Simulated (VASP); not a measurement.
Wanted: the native input for a VASP 6.6.1 run.

- Task: single point
- Functional: PBE
- Potentials or basis: VASP PAW PBE potentials, release 64 (Al, Cr_pv, C)
- Cutoff: 520 eV
- k mesh: 18 × 18 × 4
- Occupations: gaussian, width 0.1 eV
- Spin: no spin polarisation
- Dipole correction: no
- Further INCAR settings: ALGO = Normal; EDIFF = 1e-07; NBANDS = 41

The structure of AlCr2C lies in POSCAR:

```
AlCr2C
1.0
    2.8404503457      0.0000000000      0.0000000000
   -1.4202251729      2.4599021576      0.0000000000
    0.0000000000      0.0000000000     12.7034315120
Al Cr C
2 4 2
Direct
    0.6666666667      0.3333333333      0.2500000000
    0.3333333333      0.6666666667      0.7500000000
    0.3333333333      0.6666666667      0.4157418987
    0.6666666667      0.3333333333      0.9157418987
    0.6666666667      0.3333333333      0.5842581013
    0.3333333333      0.6666666667      0.0842581013
    0.0000000000      0.0000000000      0.5000000000
    0.0000000000      0.0000000000      0.0000000000
```

One way to write it, as run:

INCAR

```
SYSTEM = AlCr2C
PREC = Accurate
ENCUT = 520
EDIFF = 1E-7
ISMEAR = 0
SIGMA = 0.1
LREAL = .FALSE.
LASPH = .TRUE.
NELM = 100
ALGO = Normal
ISIF = 2
LWAVE = .FALSE.
LCHARG = .FALSE.
GGA = PE
NBANDS = 41
```

KPOINTS

```
regular mesh
0
G
  18 18 4
  0 0 0
```

Potentials or basis: VASP PAW PBE potentials, release 64 (Al, Cr_pv, C).

The run is started by

```console
$ cat potpaw_PBE.64/Al/POTCAR potpaw_PBE.64/Cr_pv/POTCAR potpaw_PBE.64/C/POTCAR > POTCAR
$ mpirun -np 1 vasp_std > vasp.out
```

It gave:

```
Pressure               : 0.1 GPa
Largest force          : 0.042 eV/Å
Band gap on the k mesh : zero (bands 31 and 32 overlap by 0.85 eV)
```

Caveat: the run has no spin polarisation.

Wall time 4.6 min on 1 thread of Intel(R) Xeon(R) Platinum 8488C (Sapphire Rapids), with other jobs on the host, peak memory 0.45 GiB.
